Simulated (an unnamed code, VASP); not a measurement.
**MoSe2 in VASP and in the unnamed code**

Contents of POSCAR:

```
MoSe2
1.0
    3.2392888319      0.0000000000      0.0000000000
   -1.6196444159      2.8053064186      0.0000000000
    0.0000000000      0.0000000000     12.8260744062
Mo Se
2 4
Direct
    0.3333333333      0.6666666667      0.2500000000
    0.6666666667      0.3333333333      0.7500000000
    0.6666666667      0.3333333333      0.3806190768
    0.6666666667      0.3333333333      0.1193809232
    0.3333333333      0.6666666667      0.8806190768
    0.3333333333      0.6666666667      0.6193809232
```

The input INCAR.step1:

```
ALGO     = Normal         # electronic algorithm
EDIFF    = 1E-5           # SCF threshold, eV
ENCUT    = 550            # plane-wave cutoff, eV
GGA      = PE             # functional
GGA_COMPAT= F            
ISMEAR   = -1             # smearing method
KPAR     = 4            
LASPH    = T              # aspherical terms in the spheres
LCHARG   = F              # write CHGCAR
LMAXMIX  = 4              # l up to which the mixer works
LREAL    = F              # projectors in reciprocal space
LSORBIT  = T              # spin-orbit coupling
LWAVE    = T              # write WAVECAR
MAGMOM   = 0 0 0 0 0 0 0 0 0 0 0 0 0 0 0 0 0 0 # initial moments
NBANDS   = 68             # bands
NELM     = 200            # most SCF steps
PREC     = Accurate       # precision mode
SIGMA    = 0.02           # smearing width, eV
```

The input INCAR.step2:

```
ALGO     = Normal         # electronic algorithm
EDIFF    = 1E-6           # SCF threshold, eV
ENCUT    = 550            # plane-wave cutoff, eV
GGA_COMPAT= F            
ISIF     = 2              # what is computed and relaxed
ISMEAR   = -1             # smearing method
ISTART   = 1            
KPAR     = 4            
LASPH    = T              # aspherical terms in the spheres
LCHARG   = F              # write CHGCAR
LMAXMIX  = 4              # l up to which the mixer works
LMIXTAU  = T            
LORBIT   = 11             # projections on sites
LORBMOM  = T            
LREAL    = F              # projectors in reciprocal space
LSORBIT  = T              # spin-orbit coupling
LWAVE    = F              # write WAVECAR
MAGMOM   = 0 0 0 0 0 0 0 0 0 0 0 0 0 0 0 0 0 0 # initial moments
METAGGA  = R2SCAN         # meta-GGA
NBANDS   = 68             # bands
NELM     = 200            # most SCF steps
PREC     = Accurate       # precision mode
SIGMA    = 0.02           # smearing width, eV
```

KPOINTS

```
k-points
0
Gamma
  12 12 2
```

Input for the unnamed code:

```yaml
crystal:
  lattice:
    - [3.2392888319, 0.0, 0.0]
    - [-1.6196444159, 2.8053064186, 0.0]
    - [0.0, 0.0, 12.8260744062]
  atoms:
    - { symbol: Mo, position: [0.3333333333, 0.6666666667, 0.25] }
    - { symbol: Mo, position: [0.6666666667, 0.3333333333, 0.75] }
    - { symbol: Se, position: [0.6666666667, 0.3333333333, 0.3806190768] }
    - { symbol: Se, position: [0.6666666667, 0.3333333333, 0.1193809232] }
    - { symbol: Se, position: [0.3333333333, 0.6666666667, 0.8806190768] }
    - { symbol: Se, position: [0.3333333333, 0.6666666667, 0.6193809232] }
kpoints:
  mp_grid: { grid: [12, 12, 2] }
  band_path:
    path:
      - [0.0, 0.0, 0.0]
      - [0.5, 0.0, 0.0]
      - [0.3333333333, 0.3333333333, 0.0]
      - [0.0, 0.0, 0.5]
      - [0.5, 0.0, 0.5]
      - [0.3333333333, 0.3333333333, 0.5]
      - [0.184896, 0.184896, 0.0]
    npoints: 1
hamiltonian:
  xc: r2scan
scf:
  occupations: { method: fermi_dirac, width: 0.02 }
  n_extra_bands: 10
magnetization:
  noncollinear: true
  spin_orbit: true
output:
  forces: true
  stress: true
  eigenvalues: true
```

Change from the starting cell: hydrostatic strain -2.0%.

Alike in both runs: task single point; functional r2SCAN; k mesh 12 × 12 × 2; occupations fermi-dirac, width 0.02 eV; non-collinear spin, spin-orbit coupling.

```csv
,VASP,unnamed code
version,VASP 6.6.1,unnamed code
potentials or method,"VASP PAW PBE potentials, release 64 (Mo_sv, Se)","plane waves, PAW"
plane-wave cutoff (eV),550,500
valence electrons in the cell,52,92
```

VASP gave:

| Property | Result |
| --- | --- |
| pressure (GPa) | 6.0 |
| traceless stress, the component that is largest in VASP (GPa) | -2.35 |
| rms of the force components (eV/Å) | 0.002 |

Task: Estimate the unnamed code's values.

Result: Pressure (GPa): 5.6; traceless stress, the component that is largest in VASP (GPa): -2.41; rms of the force components (eV/Å): 0.018.

VASP's potentials were made for PBE, not for r2SCAN. Atom by atom the forces differ by 0.020 eV/Å (rms over components). The functional is the same, so the differences come from potentials, cutoffs and numerics. VASP's potentials hold 52 valence electrons a cell and the unnamed code's 92, so a difference there can come from the potentials and not from the codes.

Run times:

|  | VASP | unnamed code |
| --- | --- | --- |
| wall time | not given | 21 s |
| run on | 4 cores (one MPI rank each) | 2 threads |
| processor | Intel Xeon 6975P-C (Granite Rapids) | AMD EPYC 7R13 (Zen 3) |
| GPUs | none | 1 NVIDIA H100 GPU |
| launch command | `mpirun -np 4 vasp_ncl > vasp.out` | not recorded |

Each run was timed once on a host shared with other jobs, which can slow it. A time includes anything else that the run computed. The unnamed code was a development build.
